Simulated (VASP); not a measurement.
# Si3O (R-3c) in VASP: further runs, part 2 of 2

VASP 6.6.1. Earlier steps stand in the parts before.

## (4) Relaxation of cell and atoms, PBE

Contents of INCAR:

```
PREC = Accurate ; ENCUT = 600
EDIFF = 1E-7 ; ISMEAR = 0
SIGMA = 0.1 ; LREAL = False
LASPH = True ; NELM = 120
ALGO = Normal ; ISIF = 3
LWAVE = False ; LCHARG = False
GGA = PE ; IBRION = 2
NSW = 100 ; EDIFFG = -0.05
GGA_COMPAT = False ; NELMIN = 4
```

Contents of KPOINTS:

```
regular mesh
0
Gamma
  6 6 6
```

Contents of POSCAR:

```
Si3O
1.0
    2.0832007597      1.2027365194      3.8466776650
   -2.0832007597      1.2027365194      3.8466776650
    0.0000000000     -2.4054730388      3.8466776650
Si O
6 2
Direct
    0.0900000000      0.4100000000      0.7500000000
    0.7500000000      0.0900000000      0.4100000000
    0.4100000000      0.7500000000      0.0900000000
    0.9100000000      0.5900000000      0.2500000000
    0.2500000000      0.9100000000      0.5900000000
    0.5900000000      0.2500000000      0.9100000000
    0.5000000000      0.5000000000      0.5000000000
    0.0000000000      0.0000000000      0.0000000000
```

Potentials or basis: VASP PAW PBE potentials, release 64 (Si, O).

The run is started by

```
cat potpaw_PBE.64/Si/POTCAR potpaw_PBE.64/O/POTCAR > POTCAR
mpirun -np 1 vasp_std > vasp.out
```

OUTCAR:

```text
PREC = Accurate
   ENCUT = 600
   EDIFF = 1E-7
   ISMEAR = 0
   LREAL = False
   LASPH = True
   NELM = 120
   ISIF = 3
   GGA = PE
   IBRION = 2
   NSW = 100
   EDIFFG = -0.05
   NELMIN = 4

 ion  position               nearest neighbor table
   1  0.090  0.410  0.750-   7 1.68   8 1.68   6 2.36   5 2.36   5 2.36   6 2.36   2 2.38   3 2.38
                             3 2.38   2 2.38   4 2.39   4 2.39   3 2.45   2 2.45
   2  0.750  0.090  0.410-   7 1.68   8 1.68   4 2.36   4 2.36   6 2.36   6 2.36   3 2.38   3 2.38
                             1 2.38   1 2.38   5 2.39   5 2.39   1 2.45   3 2.45
   3  0.410  0.750  0.090-   8 1.68   7 1.68   4 2.36   4 2.36   5 2.36   5 2.36   2 2.38   2 2.38
                             1 2.38   1 2.38   6 2.39   6 2.39   1 2.45   2 2.45
   4  0.910  0.590  0.250-   7 1.68   8 1.68   2 2.36   3 2.36   2 2.36   3 2.36   6 2.38   5 2.38
                             5 2.38   6 2.38   1 2.39   1 2.39   6 2.45   5 2.45
   5  0.250  0.910  0.590-   7 1.68   8 1.68   1 2.36   1 2.36   3 2.36   3 2.36   6 2.38   6 2.38
                             4 2.38   4 2.38   2 2.39   2 2.39   4 2.45   6 2.45
   6  0.590  0.250  0.910-   8 1.68   7 1.68   1 2.36   1 2.36   2 2.36   2 2.36   5 2.38   5 2.38
                             4 2.38   4 2.38   3 2.39   3 2.39   4 2.45   5 2.45
   7  0.500  0.500  0.500-   2 1.68   5 1.68   3 1.68   6 1.68   1 1.68   4 1.68
   8  0.000  0.000  0.000-   3 1.68   6 1.68   5 1.68   2 1.68   1 1.68   4 1.68

  LATTYP: Found a trigonal (rhomboedric) cell.
 ALAT       =     4.5368744306
 COS(alpha) =     0.5783241513

  Lattice vectors:

 A1 = (   2.0832007597,   1.2027365194,   3.8466776650)
 A2 = (  -2.0832007597,   1.2027365194,   3.8466776650)
 A3 = (   0.0000000000,  -2.4054730388,   3.8466776650)

Analysis of symmetry for initial positions (statically):
=====================================================================
 Subroutine PRICEL returns:
 Original cell was already a primitive cell.

 Routine SETGRP: Setting up the symmetry group for a
 trigonal (rhombohedral) supercell.

 Subroutine GETGRP returns: Found 12 space group operations
 (whereof  6 operations were pure point group operations)
 out of a pool of 12 trial point group operations.

The static configuration has the point symmetry S_6 .
 The point group associated with its full space group is D_3d.

Analysis of symmetry for dynamics (positions and initial velocities):
=====================================================================
[... 136 lines left out ...]
   EMIN   =  10.00;   EMAX   =-10.00  energy-range for DOS
   EFERMI =   0.00;   METHOD = LEGACY
   ISMEAR =     0;   SIGMA  =   0.10  broadening in eV -4-tet -1-fermi 0-gaus
   EFERMI_NEDOS =   21; number of points for ismear=-14 and -15
   IALGO  =     38    algorithm
   IMIX   =      4    mixing-type and parameters
     AMIX     =   0.40;   BMIX     =  1.00
     AMIX_MAG =   1.60;   BMIX_MAG =  1.00
  volume/ion in A,a.u.               =       7.23        48.78
  Fermi-wavevector in a.u.,A,eV,Ry     =   1.397857  2.641567 26.585845  1.954004
  Thomas-Fermi vector in A             =   2.521072
   LORBIT       =      0    0 simple, 1 ext, 2 COOP (PROOUT), +10 PAW based schemes
   GGA     = PE    functional components
   LHFCALC =     F    Hartree Fock is set to
   AEXX    =    0.0000 exact exchange contribution
   IVDW    =     0    specifies the selected vdW correction
   LEPSILON=     F    determine dielectric tensor
   LRPA    =     F    only Hartree local field effects (RPA)
 conjugate gradient relaxation of ions
 non-spin polarized calculation
 Gauss-broadening in eV      SIGMA  =   0.10
  energy-cutoff  :      600.00
  volume of cell :       57.83
 maximum number of plane-waves:      1947
   NGX = 19   NGY = 19   NGZ = 19

--------------------------------------- Ionic step        1  -------------------------------------------

 number of electron      36.0000002 magnetization

 Free energy of the ion-electron system (eV)
  ---------------------------------------------------
  ext. energy  EPLUGINS =         0.00000000
  ---------------------------------------------------
  free energy    TOTEN  =       -16.85148388 eV

  energy without entropy =      -16.84285434  energy(sigma->0) =      -16.84716911

 E-fermi :  19.7008     XC(G=0): -13.8618

 val. band max:       19.6440845584   @ k =   0.3333   0.0000   0.0000
 cond. band min:      19.7173028212   @ k =  -0.3333   0.5000   0.1667
 fundamental gap:      0.0732182628
 Fermi energy:        19.7008288427
[... 1376 lines left out ...]
  FREE ENERGIE OF THE ION-ELECTRON SYSTEM (eV)
  ---------------------------------------------------
  free  energy   TOTEN  =       -39.8213967075 eV

  energy  without entropy=      -39.8055004404  energy(sigma->0) =      -39.81344857

[... ionic steps 4 to 13 ...]

--------------------------------------- Ionic step       14  -------------------------------------------

 number of electron      35.9999992 magnetization

------------------------ aborting loop because EDIFF is reached ----------------------------------------
[... 79 lines left out ...]
--------------------------------------- Ionic step       16  -------------------------------------------

 number of electron      35.9999998 magnetization

 Free energy of the ion-electron system (eV)
  ---------------------------------------------------
  ext. energy  EPLUGINS =         0.00000000
  ---------------------------------------------------
  free energy    TOTEN  =       -40.77430488 eV

  energy without entropy =      -40.76107270  energy(sigma->0) =      -40.76768879

 E-fermi :   9.7744     XC(G=0): -11.2816

 val. band max:        9.7522403945   @ k =  -0.3333   0.3333   0.3333
 cond. band min:       9.8086427798   @ k =   0.3333   0.0000   0.0000
 fundamental gap:      0.0564023853
 Fermi energy:         9.7744009884
[... 659 lines left out ...]
  FREE ENERGIE OF THE ION-ELECTRON SYSTEM (eV)
  ---------------------------------------------------
  free  energy   TOTEN  =       -40.7743048772 eV

  energy  without entropy=      -40.7610727040  energy(sigma->0) =      -40.76768879

 reached required accuracy - stopping structural energy minimisation
```

It took 19 min on 1 thread of Intel Xeon 8259CL, shared host; peak memory 0.23 GiB.

Results:

- Free energy: -40.7743 eV
- Relaxed volume: 12.62 Å³/atom
- Relaxed cell: a = 5.037 Å, b = 5.037 Å, c = 5.037 Å, α = 65.39°, β = 65.39°, γ = 65.39°
- Space group after relaxing (to 0.1 Å): R-3c (No. 167)
- Energy gained by relaxing: 2990.4 meV/atom
- Ionic steps: 16
- Pressure after relaxing: 0.3 GPa
- Largest force after relaxing: 0.048 eV/Å
- Band gap on the k mesh: zero (bands 18 and 19 overlap by 1.24 eV)

Forces in eV/Å, atoms in the order of the input:
```
Si   0.048  0.000  0.000
Si  -0.024  0.042  0.000
Si  -0.024 -0.042  0.000
Si  -0.048  0.000  0.000
Si   0.024 -0.042  0.000
Si   0.024  0.042  0.000
O    0.000  0.000  0.000
O    0.000  0.000  0.000
```

Step by step:
```tsv
step	energy change (eV)	largest force (eV/Å)	pressure (GPa)	volume (Å³)
1	0.0000	6.4669	206.90	57.83
2	-15.1943	0.0783	-27.35	176.37
3	-22.9699	0.5665	-2.39	110.07
4	-22.9731	0.6089	-1.16	108.80
5	-23.1267	0.4680	-0.40	107.63
6	-23.3936	0.3489	3.05	103.98
7	-23.4885	0.3649	1.80	104.48
8	-23.6942	0.5234	-1.84	105.75
9	-23.2911	0.9832	-6.92	107.13
10	-23.7126	0.6339	-2.92	106.08
11	-23.8173	0.4862	-2.46	104.47
12	-23.8674	0.3872	-1.77	102.74
13	-23.8693	0.3660	-1.51	102.28
14	-23.9035	0.2579	-0.01	101.14
15	-23.9124	0.1600	1.36	100.15
16	-23.9228	0.0481	0.31	100.96
```

Final structure:
```yaml
crystal:
  lattice:
    - [2.72065, 1.57077, 3.93731]
    - [-2.72065, 1.57077, 3.93731]
    - [0.00000, -3.14154, 3.93731]
  atoms:
    - { symbol: Si, position: [0.01898, 0.48102, 0.75000] }
    - { symbol: Si, position: [0.75000, 0.01898, 0.48102] }
    - { symbol: Si, position: [0.48102, 0.75000, 0.01898] }
    - { symbol: Si, position: [0.98102, 0.51898, 0.25000] }
    - { symbol: Si, position: [0.25000, 0.98102, 0.51898] }
    - { symbol: Si, position: [0.51898, 0.25000, 0.98102] }
    - { symbol: O, position: [0.50000, 0.50000, 0.50000] }
    - { symbol: O, position: [0.00000, 0.00000, 0.00000] }
```

Caveat: the volume moved by over 15 % at a fixed basis, so the end points are rough; the relaxation stopped at a loose force limit of 0.05 eV/Å, so its end isn't a converged minimum.

## (5) Single point, PBE, collinear spin, ferromagnetic start

Contents of INCAR:

```
SYSTEM = Si3O
  ALGO = Normal
  EDIFF = 1E-6
  ENCUT = 600
  GGA = PE
  GGA_COMPAT = .False.
  ISIF = 2
  ISMEAR = 0
  ISPIN = 2
  LASPH = .True.
  LCHARG = .False.
  LORBIT = 11
  LREAL = .False.
  LWAVE = .False.
  MAGMOM = 0 0 0 0 0 0 1 1
  NBANDS = 32
  NELM = 200
  PREC = Accurate
  SIGMA = 0.1
```

Contents of KPOINTS:

```
k-points
0
Gamma
  6 6 6
  0 0 0
```

POSCAR is that of step 4.

The run is started by

```
cat potpaw_PBE.64/Si/POTCAR potpaw_PBE.64/O/POTCAR > POTCAR
mpirun -np 1 vasp_std > vasp.out
```

Run time: 3.4 min. Hardware: 1 thread of Intel Xeon 8259CL, shared host; peak memory 0.29 GiB.

The run converged. Its results:

```
Free energy                                           : -16.8515 eV
Pressure                                              : 206.9 GPa
Largest force                                         : 6.467 eV/Å
Band gap on the k mesh                                : zero (filled and empty bands overlap)
Net moment                                            : 0.00 μB per cell
Valence electrons inside the program's atomic spheres : Si 1.79; O 5.61
```

Forces on the atoms (eV/Å):
```
Si  -6.467  0.000  0.000
Si   3.233 -5.600  0.000
Si   3.233  5.600  0.000
Si   6.467  0.000  0.000
Si  -3.233  5.600  0.000
Si  -3.233 -5.600  0.000
O    0.000  0.000  0.000
O    0.000  0.000  0.000
```

Stress tensor (GPa, compression positive):
```
200.48   0.00   0.00
  0.00 200.48   0.00
  0.00   0.00 219.76
```

Levels at points of the mesh, in eV from the Fermi level:
Spin up:
| k point | band 14 | band 15 | band 16 | band 17 | band 18 | band 19 | band 20 | band 21 | band 22 | band 23 |
| --- | --- | --- | --- | --- | --- | --- | --- | --- | --- | --- |
| (0.00, 0.00, 0.00) | -4.95 | -4.95 | -0.74 | -0.33 | -0.33 | -0.33 | 2.38 | 3.06 | 3.06 | 5.60 |
| (0.50, 0.00, 0.00) | -5.33 | -4.20 | -4.20 | -1.25 | -1.25 | 0.98 | 0.98 | 3.59 | 3.59 | 6.28 |
| (0.50, 0.50, 0.00) | -4.94 | -2.92 | -2.12 | -2.01 | -0.32 | -0.20 | 1.22 | 2.74 | 2.76 | 3.98 |
| (0.50, 0.50, 0.50) | -6.31 | -4.50 | -4.50 | -0.13 | -0.13 | 0.70 | 0.70 | 0.70 | 0.70 | 5.24 |
Spin down:
| k point | band 16 | band 17 | band 18 | band 19 | band 20 | band 21 |
| --- | --- | --- | --- | --- | --- | --- |
| (0.00, 0.00, 0.00) | -0.74 | -0.33 | -0.33 | -0.33 | 2.38 | 3.05 |
| (0.50, 0.00, 0.00) | -4.20 | -1.25 | -1.25 | 0.98 | 0.98 | 3.59 |
| (0.50, 0.50, 0.00) | -2.12 | -2.01 | -0.32 | -0.20 | 1.22 | 2.74 |
| (0.50, 0.50, 0.50) | -4.50 | -0.13 | -0.13 | 0.70 | 0.70 | 0.70 |

Caveat: the cell stands under pressure; forces of over 1 eV/Å act on the atoms, so gaps and moduli don't describe the material at rest.

## (6) Single point, PBE

This run uses another cell than the first one, of 12.89 Å³/atom.

Contents of INCAR:

```
ALGO = Normal ; EDIFF = 1E-6
ENCUT = 600 ; GGA = PE
GGA_COMPAT = F ; ISIF = 2
ISMEAR = 0 ; LASPH = T
LCHARG = T ; LELF = T
LREAL = F ; LVHAR = T
LWAVE = F ; NBANDS = 28
NELM = 120 ; PREC = Accurate
SIGMA = 0.1
```

Contents of KPOINTS:

```
k-points
0
Gamma
  12 12 12
```

Contents of POSCAR:

```
Si3O
1.0
    2.7646707401      1.5961833960      3.8959081098
   -2.7646707401      1.5961833960      3.8959081098
    0.0000000000     -3.1923667921      3.8959081098
Si O
6 2
Direct
    0.0198797418      0.4801202582      0.7500000000
    0.7500000000      0.0198797418      0.4801202582
    0.4801202582      0.7500000000      0.0198797418
    0.9801202582      0.5198797418      0.2500000000
    0.2500000000      0.9801202582      0.5198797418
    0.5198797418      0.2500000000      0.9801202582
    0.5000000000      0.5000000000      0.5000000000
    0.0000000000      0.0000000000      0.0000000000
```

Potentials or basis: VASP PAW PBE potentials, release 64 (Si, O).

The run is started by

```
cat potpaw_PBE.64/Si/POTCAR potpaw_PBE.64/O/POTCAR > POTCAR
mpirun -np 1 vasp_std > vasp.out
```

OUTCAR:

```text
EDIFF = 1E-6
   ENCUT = 600
   GGA = PE
   ISIF = 2
   ISMEAR = 0
   LASPH = T
   LREAL = F
   NELM = 120
   PREC = Accurate

 ion  position               nearest neighbor table
   1  0.020  0.480  0.750-   7 2.26   8 2.26   4 2.53   4 2.53   2 2.58   3 2.58   5 2.82   6 2.82
                             6 2.82   5 2.82
   2  0.750  0.020  0.480-   7 2.26   8 2.26   5 2.53   5 2.53   1 2.58   3 2.58   4 2.82   4 2.82
                             6 2.82   6 2.82
   3  0.480  0.750  0.020-   8 2.26   7 2.26   6 2.53   6 2.53   1 2.58   2 2.58   4 2.82   4 2.82
                             5 2.82   5 2.82
[... 967 lines left out ...]
  in kB       -0.6876902     -0.6876902     -1.0580153      0.0000000      0.0000000     -0.0000000
  external PRESSURE =      -0.8111319 kB  Pullay stress =       0.0000000 kB

 VOLUME and BASIS-vectors are now :
 -----------------------------------------------------------------------------
  energy-cutoff  :      600.00
  volume of cell :      103.15
      direct lattice vectors                 reciprocal lattice vectors
     2.764670740  1.596183396  3.895908110     0.180853363  0.104415738  0.085559855
    -2.764670740  1.596183396  3.895908110    -0.180853363  0.104415738  0.085559855
     0.000000000 -3.192366792  3.895908110     0.000000000 -0.208831475  0.085559855

 POSITION                                       TOTAL-FORCE (eV/Angst)
 -----------------------------------------------------------------------------------
     -1.27241     -1.59618      4.86989        -0.009136     -0.000000      0.000000
      2.01854     -0.30385      4.86989         0.004568     -0.007912     -0.000000
     -0.74613      1.90003      4.86989         0.004568      0.007912     -0.000000
      1.27241      1.59618      6.81784         0.009136      0.000000      0.000000
     -2.01854      0.30385      6.81784        -0.004568      0.007912     -0.000000
      0.74613     -1.90003      6.81784        -0.004568     -0.007912     -0.000000
      0.00000     -0.00000      5.84386        -0.000000     -0.000000     -0.000000
      0.00000      0.00000      0.00000         0.000000     -0.000000     -0.000000
 -----------------------------------------------------------------------------------
    total drift:                                0.000000      0.000000     -0.000000

  FREE ENERGIE OF THE ION-ELECTRON SYSTEM (eV)
  ---------------------------------------------------
  free  energy   TOTEN  =       -41.0775432224 eV

  energy  without entropy=      -41.0649340793  energy(sigma->0) =      -41.07123865
```

Wall time 14 min (1 thread of Intel Xeon 8259CL, shared host); peak memory 0.59 GiB.

What came out:

```
Free energy            : -41.0775 eV
Pressure               : -0.1 GPa
Largest force          : 0.009 eV/Å
Band gap on the k mesh : zero (bands 18 and 19 overlap by 1.39 eV)
```

Forces in eV/Å, atoms in the order of the input:
```
Si  -0.009  0.000  0.000
Si   0.005 -0.008  0.000
Si   0.005  0.008  0.000
Si   0.009  0.000  0.000
Si  -0.005  0.008  0.000
Si  -0.005 -0.008  0.000
O    0.000  0.000  0.000
O    0.000  0.000  0.000
```

Levels at points of the mesh, in eV from the Fermi level:
```tsv
k point	band 15	band 16	band 17	band 18	band 19	band 20	band 21	band 22
(0.00, 0.00, 0.00)	-4.00	-1.05	-1.05	-0.14	0.42	0.42	1.81	2.27
(0.50, 0.00, 0.00)	-3.10	-3.10	-0.45	-0.45	0.70	0.70	2.22	2.22
(0.50, 0.50, 0.00)	-2.56	-2.46	-0.68	-0.34	0.50	0.94	0.97	1.20
(0.50, 0.50, 0.50)	-2.78	-2.78	0.65	0.65	0.65	0.65	3.71	3.71
```

## (7) The runs side by side

| task | spin | cell | k mesh | gap on the mesh (eV) | pressure (GPa) | largest force (eV/Å) |
| --- | --- | --- | --- | --- | --- | --- |
| single point | off | a = 4.537 Å, angles 54.7°, 8 atoms, atomic positions A | 6 × 6 × 6 | none | 206.9 | 6.47 |
| single point | off | a = 5.050 Å, angles 66.3°, 8 atoms, atomic positions B | 6 × 6 × 6 | none | 0.0 | 0.01 |
| relaxation of cell and atoms | off | relaxed from a = 4.537 Å, angles 54.7°, 8 atoms, atomic positions A | 6 × 6 × 6 | none | 0.3 | 0.05 |
| single point | collinear, ferromagnetic start | a = 4.537 Å, angles 54.7°, 8 atoms, atomic positions A | 6 × 6 × 6 | none | 206.9 | 6.47 |
| single point | off | a = 5.037 Å, angles 66.6°, 8 atoms, atomic positions B | 12 × 12 × 12 | none | -0.1 | 0.01 |

Alike in all rows: level PBE; potentials or basis VASP PAW PBE potentials, release 64 (Si, O); cutoff (eV) 600; smearing gaussian 0.1 eV.

Caveats: the cell stands under pressure (at least some runs); forces of over 1 eV/Å act on the atoms, so gaps and moduli don't describe the material at rest (at least some runs); the volume moved by over 15 % at a fixed basis, so the end points are rough (at least some runs); the relaxation stopped at a loose force limit of 0.05 eV/Å, so its end isn't a converged minimum (at least some runs).

Total energies depend on the potentials used, so only differences within one code and one set of settings carry meaning.
